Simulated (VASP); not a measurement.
A run of VASP 6.6.1:

File INCAR:

```
PREC = Accurate ; ENCUT = 500
EDIFF = 1E-7 ; ISMEAR = 0
SIGMA = 0.2 ; LREAL = False
LASPH = True ; NELM = 120
ALGO = Normal ; ISIF = 3
LWAVE = False ; LCHARG = False
GGA = PE ; IBRION = 2
NSW = 36 ; EDIFFG = -0.08
GGA_COMPAT = False ; NELMIN = 4
```

The input KPOINTS:

```
regular mesh
0
Gamma
  3 3 3
```

The input POSCAR:

```
Al4Sn3
1.0
    4.9152941800      0.0000000000      0.0000000000
    0.0000000000      4.9152941800      0.0000000000
    0.0000000000      0.0000000000      4.9152941800
Al Sn
4 3
Direct
    0.5000000000      0.5000000000      0.5000000000
    0.5000000000      0.0000000000      0.0000000000
    0.0000000000      0.5000000000      0.0000000000
    0.0000000000      0.0000000000      0.5000000000
    0.5000000000      0.5000000000      0.0000000000
    0.0000000000      0.5000000000      0.5000000000
    0.5000000000      0.0000000000      0.5000000000
```

Potentials or basis: VASP PAW PBE potentials, release 64 (Al, Sn_d).

Command:

```bash
$ cat potpaw_PBE.64/Al/POTCAR potpaw_PBE.64/Sn_d/POTCAR > POTCAR
$ mpirun -np 1 vasp_std > vasp.out
```

Hardware: 1 thread of Intel(R) Xeon(R) Processor (Emerald Rapids) (shared host).

Problem. How long does it take, and how much memory?

Solution. Wall time 70 s on 1 thread of Intel(R) Xeon(R) Processor (Emerald Rapids), with other jobs on the host, peak memory 0.21 GiB. Counts: scf iterations 59, k points 4, ion steps 5.
